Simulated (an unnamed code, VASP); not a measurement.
## Zr: VASP beside the unnamed code

```xyz
1
Lattice="-0.2381 2.1425 2.1425 2.1425 -0.2381 2.1425 2.1425 2.1425 -0.2381" Properties=species:S:1:pos:R:3 pbc="T T T"
Zr    0.0000    0.0000    0.0000
```

Alike in both runs: task single point; functional PBE; k mesh 20 × 20 × 20; occupations gaussian, width 0.15 eV; no spin polarisation.

|  | VASP | unnamed code |
| --- | --- | --- |
| version | VASP 6.6.1 | unnamed code |
| potentials or method | VASP PAW PBE potentials, release 64 (Zr_sv) | scalar-relativistic, plane waves, PAW |
| plane-wave cutoff (eV) | 520 | 420 |
| valence electrons in the cell | 12 | 12 |

The unnamed code gave:

| Property | Result |
| --- | --- |
| gap on the k mesh at the Fermi level (eV) | none |
| pressure (GPa) | 1.4 |
| traceless stress, the component that is largest in VASP (GPa) | 4.55 |

**Question.** Which values does VASP return?

**Answer.** gap on the k mesh at the Fermi level (eV): none; pressure (GPa): 1.5; traceless stress, the component that is largest in VASP (GPa): 4.56.

A gap of «none» marks a metal or a gap that the smearing closes.
